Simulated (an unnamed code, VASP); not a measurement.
CsCl in VASP and in the unnamed code

Contents of INCAR:

```
SYSTEM = CsCl
PREC     = Accurate       ! precision mode
ENCUT    = 500            ! plane-wave cutoff, eV
EDIFF    = 1E-6           ! SCF threshold, eV
ISMEAR   = 0              ! smearing method
SIGMA    = 0.05           ! smearing width, eV
LREAL    = .False.        ! projectors in reciprocal space
LASPH    = .True.         ! aspherical terms in the spheres
NELM     = 120            ! most SCF steps
ALGO     = Normal         ! electronic algorithm
ISIF     = 2              ! what is computed and relaxed
LWAVE    = .False.        ! write WAVECAR
LCHARG   = .False.        ! write CHGCAR
GGA      = PS             ! functional
NBANDS   = 15             ! bands
GGA_COMPAT= .False.
```

KPOINTS

```
Automatic mesh
0
Gamma
  6 6 6
  0 0 0
```

File POSCAR:

```
CsCl
1.0
    0.4404048615      3.7434413229      3.7434413229
    3.7434413229      0.4404048615      3.7434413229
    3.7434413229      3.7434413229      0.4404048615
Cs Cl
1 1
Direct
    0.0000000000      0.0000000000      0.0000000000
    0.5000000000      0.5000000000      0.5000000000
```

Input for the unnamed code:

```yaml
crystal:
  lattice:
    - [0.4404048615, 3.7434413229, 3.7434413229]
    - [3.7434413229, 0.4404048615, 3.7434413229]
    - [3.7434413229, 3.7434413229, 0.4404048615]
  atoms:
    - { symbol: Cs, position: [0.0, 0.0, 0.0] }
    - { symbol: Cl, position: [0.5, 0.5, 0.5] }
basis:
  ecutwfc: 420
kpoints:
  mp_grid: { grid: [6, 6, 6] }
hamiltonian:
  xc: pbesol
scf:
  occupations: { method: gaussian, width: 0.05 }
output:
  forces: true
  stress: true
  eigenvalues: true
```

Alike in both runs: task single point; functional PBEsol; k mesh 6 × 6 × 6; occupations gaussian, width 0.05 eV; no spin polarisation.

|  | VASP | unnamed code |
| --- | --- | --- |
| version | VASP 6.6.1 | unnamed code |
| potentials or method | VASP PAW PBE potentials, release 64 (Cs_sv, Cl), cutoff 500 eV | scalar-relativistic, plane waves, PAW |
| valence electrons in the cell | 16 | 16 |

```tsv
	VASP	unnamed code	unnamed code less VASP
gap on the k mesh at the Fermi level (eV)	4.51	4.52	+0.012
least direct gap on the mesh (eV)	4.51	4.52	+0.012
pressure (GPa)	-0.9	-0.9	-0.01
traceless stress, the component that is largest in VASP (GPa)	-0.74	-0.74	-0.001
```

VASP's potentials were made for PBE, not for PBEsol. The functional is the same, so the differences come from potentials, cutoffs and numerics.

Neither program's run includes spin-orbit coupling.
